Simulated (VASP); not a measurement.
# Fe3Ge2 (P6mm) in VASP: a series of runs, part 2 of 2

VASP 6.6.1.

### 3 Single point, PBE, collinear spin, ferromagnetic start

This run uses another cell than the first one, of 15.73 Å³/atom.

Input file INCAR:

```
ALGO = Normal
EDIFF = 1E-6
ENCUT = 600
GGA = PE
GGA_COMPAT = F
ISIF = 2
ISMEAR = 0
ISPIN = 2
LASPH = T
LCHARG = F
LMAXMIX = 4
LORBIT = 11
LREAL = F
LWAVE = F
MAGMOM = 4 4 4 0 0
NBANDS = 38
NELM = 200
PREC = Accurate
SIGMA = 0.1
```

Input file KPOINTS:

```
k-points
0
Gamma
  6 6 4
```

Input file POSCAR:

```
Fe3Ge2
1.0
    4.3423807818     -0.0000000036      0.0000000000
   -2.1711903878      3.7606120718      0.0000000000
    0.0000000000      0.0000000000      4.8162167758
Fe Ge
3 2
Direct
    0.3333333333      0.6666666667      0.9536653795
    0.6666666667      0.3333333333      0.9536653795
    0.0000000000      0.0000000000      0.1158010604
    0.3333333333      0.6666666667      0.4479664602
    0.6666666667      0.3333333333      0.4479664602
```

Potentials or basis: VASP PAW PBE potentials, release 64 (Fe, Ge_d).

The run is started by

```
$ cat potpaw_PBE.64/Fe/POTCAR potpaw_PBE.64/Ge_d/POTCAR > POTCAR
$ mpirun -np 1 vasp_std > vasp.out
```

OUTCAR:

```text
EDIFF = 1E-6
   ENCUT = 600
   GGA = PE
   ISIF = 2
   ISMEAR = 0
   ISPIN = 2
   LASPH = T
   LORBIT = 11
   LREAL = F
   NELM = 200
   PREC = Accurate

 ion  position               nearest neighbor table
   1  0.333  0.667  0.954-   4 2.38   4 2.44   2 2.51   2 2.51   2 2.51   3 2.63   3 2.63   3 2.63

   2  0.667  0.333  0.954-   5 2.38   5 2.44   1 2.51   1 2.51   1 2.51   3 2.63   3 2.63   3 2.63

   3  0.000  0.000  0.116-   1 2.63   2 2.63   2 2.63   1 2.63   2 2.63   1 2.63   4 2.97   5 2.97
                             5 2.97   4 2.97   4 2.97   5 2.97
   4  0.333  0.667  0.448-   1 2.38   1 2.44   5 2.51   5 2.51   5 2.51   3 2.97   3 2.97   3 2.97

   5  0.667  0.333  0.448-   2 2.38   2 2.44   4 2.51   4 2.51   4 2.51   3 2.97   3 2.97   3 2.97

  LATTYP: Found a hexagonal cell.
 ALAT       =     4.3423807818
 C/A-ratio  =     1.1091189414

  Lattice vectors:

 A1 = (   4.3423807818,  -0.0000000036,   0.0000000000)
 A2 = (  -2.1711903878,   3.7606120718,   0.0000000000)
 A3 = (   0.0000000000,   0.0000000000,   4.8162167758)

Analysis of symmetry for initial positions (statically):
=====================================================================
 Subroutine PRICEL returns:
 Original cell was already a primitive cell.

 Routine SETGRP: Setting up the symmetry group for a
 hexagonal supercell.

 Subroutine GETGRP returns: Found 12 space group operations
 (whereof 12 operations were pure point group operations)
 out of a pool of 24 trial point group operations.

The static configuration has the point symmetry C_6v.

Analysis of symmetry for dynamics (positions and initial velocities):
=====================================================================
 Subroutine PRICEL returns:
 Original cell was already a primitive cell.

 Routine SETGRP: Setting up the symmetry group for a
 hexagonal supercell.

 Subroutine GETGRP returns: Found 12 space group operations
 (whereof 12 operations were pure point group operations)
 out of a pool of 24 trial point group operations.

The dynamic configuration has the point symmetry C_6v.

Analysis of structural, dynamic, and magnetic symmetry:
=====================================================================
 Subroutine PRICEL returns:
 Original cell was already a primitive cell.

 Routine SETGRP: Setting up the symmetry group for a
 hexagonal supercell.

 Subroutine GETGRP returns: Found 12 space group operations
 (whereof 12 operations were pure point group operations)
 out of a pool of 24 trial point group operations.

The overall configuration has the point symmetry C_6v.

 Subroutine INISYM returns: Found 12 space group operations
 (whereof 12 operations are pure point group operations),
 and found     1 'primitive' translations

----------------------------------------------------------------------------------------

                                     Primitive cell

  volume of cell :      78.6489
[... 88 lines left out ...]
   LASPH  =      T    aspherical Exc in radial PAW
   ENCUT  =  600.0 eV  44.10 Ry    6.64 a.u.   8.67  8.67  9.62*2*pi/ulx,y,z
   NELM   =    200;   NELMIN=  2; NELMDL= -5     # of ELM steps
   EDIFF  = 0.1E-05   stopping-criterion for ELM
   LREAL  =      F    real-space projection
   EDIFFG = 0.1E-04   stopping-criterion for IOM
   NSW    =      0    number of steps for IOM
   IBRION =     -1    ionic relax: 0-MD 1-quasi-New 2-CG
   NFREE  =      0    steps in history (QN), initial steepest desc. (CG)
   ISIF   =      2    stress and relaxation
   ISYM   =      2    0-nonsym 1-usesym 2-fastsym
   POTIM  = 0.5000    time-step for ionic-motion
   TEBEG  =    0.0;   TEEND  =   0.0 temperature during run
   PSTRESS=    0.0 pullay stress
   NELECT =      52.0000    total number of electrons
   NUPDOWN=      -1.0000    fix difference up-down
   EMIN   =  10.00;   EMAX   =-10.00  energy-range for DOS
   EFERMI =   0.00;   METHOD = LEGACY
   ISMEAR =     0;   SIGMA  =   0.10  broadening in eV -4-tet -1-fermi 0-gaus
   EFERMI_NEDOS =   21; number of points for ismear=-14 and -15
   IALGO  =     38    algorithm
   IMIX   =      4    mixing-type and parameters
     AMIX     =   0.40;   BMIX     =  1.00
     AMIX_MAG =   1.60;   BMIX_MAG =  1.00
  volume/ion in A,a.u.               =      15.73       106.15
  Fermi-wavevector in a.u.,A,eV,Ry     =   1.426194  2.695115 27.674630  2.034028
  Thomas-Fermi vector in A             =   2.546497
   LORBIT       =     11    0 simple, 1 ext, 2 COOP (PROOUT), +10 PAW based schemes
   GGA     = PE    functional components
   LHFCALC =     F    Hartree Fock is set to
   AEXX    =    0.0000 exact exchange contribution
   IVDW    =     0    specifies the selected vdW correction
   LEPSILON=     F    determine dielectric tensor
   LRPA    =     F    only Hartree local field effects (RPA)
 spin polarized calculation
 Gauss-broadening in eV      SIGMA  =   0.10
  energy-cutoff  :      600.00
  volume of cell :       78.65
 maximum number of plane-waves:      2649
 NGX is ok and might be reduce to    36
   NGX = 17   NGY = 17   NGZ = 19

 number of electron      52.0000000 magnetization      12.0000000

 number of electron      52.0000014 magnetization       7.3493274

 Free energy of the ion-electron system (eV)
  ---------------------------------------------------
  ext. energy  EPLUGINS =         0.00000000
  ---------------------------------------------------
  free energy    TOTEN  =       -31.25218689 eV

  energy without entropy =      -31.23707021  energy(sigma->0) =      -31.24462855

 E-fermi :   5.5238     XC(G=0): -11.5415

 val. band max:        5.5182117871   @ k =   0.0000   0.0000   0.2500
 cond. band min:       5.5981960307   @ k =   0.3333   0.3333   0.2500
 fundamental gap:      0.0799842437
 Fermi energy:         5.5237572971

 spin component 1

 k-point     1 :       0.0000    0.0000    0.0000
  band No.  band energies     occupation
      1     -19.2212      1.00000
      2     -19.2212      1.00000
      3     -19.1867      1.00000
      4     -19.1218      1.00000
      5     -19.1218      1.00000
      6     -19.1098      1.00000
[... 850 lines left out ...]
     37      14.4436      0.00000
     38      14.4436      0.00000
 Fermi energy:         5.5237572971

 spin component 2

 k-point     1 :       0.0000    0.0000    0.0000
  band No.  band energies     occupation
      1     -19.2193      1.00000
      2     -19.2193      1.00000
      3     -19.1975      1.00000
      4     -19.1380      1.00000
      5     -19.1380      1.00000
      6     -19.1107      1.00000
[... 850 lines left out ...]
     37      14.9745      0.00000
     38      14.9745      0.00000

------------------------ aborting loop because EDIFF is reached ----------------------------------------

  FORCE on cell =-STRESS in cart. coord.  units (eV):
  Direction    XX          YY          ZZ          XY          YZ          ZX
  --------------------------------------------------------------------------------------
  -------------------------------------------------------------------------------------
  Total        0.0875097      0.0875097      0.2645563     -0.0000000      0.0000000      0.0000000
  in kB        1.7826842      1.7826842      5.3893478     -0.0000000      0.0000000      0.0000000
  external PRESSURE =       2.9849054 kB  Pullay stress =       0.0000000 kB

 VOLUME and BASIS-vectors are now :
 -----------------------------------------------------------------------------
  energy-cutoff  :      600.00
  volume of cell :       78.65
      direct lattice vectors                 reciprocal lattice vectors
     4.342380782 -0.000000004  0.000000000     0.230288418  0.132957080  0.000000000
    -2.171190388  3.760612072  0.000000000     0.000000000  0.265914160  0.000000000
     0.000000000  0.000000000  4.816216776     0.000000000  0.000000000  0.207631850

 POSITION                                       TOTAL-FORCE (eV/Angst)
 -----------------------------------------------------------------------------------
      0.00000      2.50707      4.59306        -0.000000     -0.000000      0.006014
      2.17119      1.25354      4.59306         0.000000     -0.000000      0.006014
      0.00000      0.00000      0.55772        -0.000000     -0.000000     -0.007458
      0.00000      2.50707      2.15750        -0.000000      0.000000     -0.002285
      2.17119      1.25354      2.15750         0.000000     -0.000000     -0.002285
 -----------------------------------------------------------------------------------
    total drift:                                0.000000      0.000001      0.002561

  FREE ENERGIE OF THE ION-ELECTRON SYSTEM (eV)
  ---------------------------------------------------
  free  energy   TOTEN  =       -31.2521868945 eV

  energy  without entropy=      -31.2370702100  energy(sigma->0) =      -31.24462855

 total charge

# of ion       s       p       d       tot
------------------------------------------
    1        0.453   0.418   6.272   7.143
    2        0.453   0.418   6.272   7.143
    3        0.399   0.331   6.162   6.891
    4        1.187   1.167  10.063  12.417
    5        1.187   1.167  10.063  12.417
--------------------------------------------------
tot          3.680   3.499  38.833  46.012

 magnetization (x)

# of ion       s       p       d       tot
------------------------------------------
    1       -0.001  -0.017   2.384   2.366
    2       -0.001  -0.017   2.384   2.366
    3       -0.003  -0.024   2.752   2.725
    4       -0.012  -0.024  -0.003  -0.039
    5       -0.012  -0.024  -0.003  -0.039
--------------------------------------------------
tot         -0.029  -0.107   7.513   7.377
```

OSZICAR:

```text
N       E                     dE             d eps       ncg     rms          rms(c)
DAV:   1     0.514173457280E+03    0.51417E+03   -0.24001E+04  3736   0.337E+03
DAV:   2     0.584248773661E+02   -0.45575E+03   -0.42854E+03  3192   0.771E+02
DAV:   3    -0.281010491577E+02   -0.86526E+02   -0.82115E+02  3258   0.208E+02
DAV:   4    -0.336831221591E+02   -0.55821E+01   -0.55235E+01  3712   0.628E+01
DAV:   5    -0.338000886528E+02   -0.11697E+00   -0.11692E+00  3540   0.924E+00    0.193E+01
DAV:   6    -0.388141709377E+02   -0.50141E+01   -0.54528E+01  3728   0.767E+01    0.384E+01
DAV:   7    -0.351533792527E+02    0.36608E+01   -0.31037E+01  3722   0.795E+01    0.318E+01
DAV:   8    -0.311926790905E+02    0.39607E+01   -0.13122E+01  4022   0.370E+01    0.803E+00
DAV:   9    -0.311818765563E+02    0.10803E-01   -0.19483E+00  4068   0.140E+01    0.429E+00
DAV:  10    -0.312507608007E+02   -0.68884E-01   -0.29082E-01  3878   0.493E+00    0.266E+00
DAV:  11    -0.312527744512E+02   -0.20137E-02   -0.87937E-02  4140   0.286E+00    0.117E+00
DAV:  12    -0.312519517620E+02    0.82269E-03   -0.17837E-02  3814   0.979E-01    0.470E-01
DAV:  13    -0.312521793096E+02   -0.22755E-03   -0.31902E-03  4126   0.394E-01    0.238E-01
DAV:  14    -0.312521810595E+02   -0.17499E-05   -0.47980E-04  4362   0.212E-01    0.963E-02
DAV:  15    -0.312521867246E+02   -0.56651E-05   -0.10264E-04  3542   0.682E-02    0.391E-02
DAV:  16    -0.312521897498E+02   -0.30252E-05   -0.24347E-05  3744   0.473E-02    0.342E-02
DAV:  17    -0.312521859957E+02    0.37541E-05   -0.20654E-05  3732   0.561E-02    0.175E-02
DAV:  18    -0.312521868945E+02   -0.89882E-06   -0.23240E-06  2484   0.125E-02
   1 F= -.31252187E+02 E0= -.31244629E+02  d E =-.151167E-01  mag=     7.3495
```

stdout:

```text
POSCAR found type information on POSCAR FeGe
 POSCAR found :  2 types and       5 ions
 scaLAPACK will be used
 LDA part: xc-table for (Slater+PW92), standard interpolation
 POSCAR, INCAR and KPOINTS ok, starting setup
 FFT: planning ... GRIDC
 FFT: planning ... GRID_SOFT
 FFT: planning ... GRID
 WAVECAR not read
 entering main loop
```

Run time: 2.2 min. Hardware: 1 thread of Intel Xeon Platinum 8488C (Sapphire Rapids), shared host; peak memory 0.32 GiB.

Results:

```
Free energy                                           : -31.2522 eV
Pressure                                              : 0.3 GPa
Largest force                                         : 0.007 eV/Å
Net moment                                            : 7.35 μB per cell
Site moments                                          : Fe +2.37, +2.73 (each value once); Ge -0.04 μB
Valence electrons inside the program's atomic spheres : Fe 7.14, 6.89 (each value once); Ge 12.42
```

Forces in eV/Å, atoms in the order of the input:
```
Fe   0.000  0.000  0.006
Fe   0.000  0.000  0.006
Fe   0.000  0.000 -0.007
Ge   0.000  0.000 -0.002
Ge   0.000  0.000 -0.002
```

Levels at points of the mesh, in eV from the Fermi level:
Spin up:
```tsv
k point	band 26	band 27	band 28	band 29	band 30	band 31	band 32	band 33	band 34	band 35
(0.00, 0.00, 0.00)	-1.66	-1.66	-0.78	-0.78	-0.62	0.35	2.30	2.30	2.96	4.89
(0.50, 0.00, 0.00)	-1.54	-0.90	-0.89	-0.44	0.23	0.43	1.14	1.25	4.21	6.24
(0.00, 0.00, 0.50)	-1.81	-1.51	-1.51	-0.48	-0.48	2.89	2.89	4.24	4.39	5.24
(0.50, 0.00, 0.50)	-1.57	-1.22	-0.92	-0.46	-0.44	-0.10	1.58	4.11	6.67	7.08
```
Spin down:
```
           k point  band 19  band 20  band 21  band 22  band 23  band 24  band 25  band 26
(0.00, 0.00, 0.00)    -0.90    -0.90    -0.23    -0.23     0.13     0.20     0.20     0.94
(0.50, 0.00, 0.00)    -1.02    -0.86    -0.61    -0.10     0.25     0.45     0.55     0.97
(0.00, 0.00, 0.50)    -1.19    -0.54    -0.54    -0.52    -0.52     0.32     0.49     0.49
(0.50, 0.00, 0.50)    -1.15    -0.93    -0.61    -0.14     0.13     0.55     0.79     0.85
```
